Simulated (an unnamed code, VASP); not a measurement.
Two plane-wave programs on PbO2

```xyz
3
Lattice="0.0000 2.6582 2.6582 2.6582 0.0000 2.6582 2.6582 2.6582 0.0000" Properties=species:S:1:pos:R:3 pbc="T T T"
Pb    0.0000    0.0000    0.0000
O     1.3291    1.3291    1.3291
O     3.9873    3.9873    3.9873
```

Alike in both runs: task single point; functional HSE06; k mesh 6 × 6 × 6; occupations fermi-dirac, width 0.02 eV; no spin polarisation.

```csv
,VASP,unnamed code
version,VASP 6.6.1,unnamed code
potentials or method,"VASP PAW PBE potentials, release 64 (Pb_d, O)","plane waves, PAW"
plane-wave cutoff (eV),520,420
valence electrons in the cell,26,26
```

VASP gave:

```
pressure (GPa) : -4.0
```

Problem. Which values does the unnamed code return?

Solution. Pressure (GPa): -4.4.

The unnamed code's warnings: filled band counts differ across k points, stress exchange threshold loose, stress scf threshold loose.

Neither program's run includes spin-orbit coupling.

Time and hardware:

- unnamed code: 30 s of wall time on 2 threads of an Arm Neoverse N1, started by `dft run input.yaml --threads 2 --pin off --max-ram 2211MiB --backend cpu --events-out ev --progress --plain --runs-dir out`.

Each run was timed once on a shared host, so it is rough. A time includes anything else that the run computed. The unnamed code was a development build.
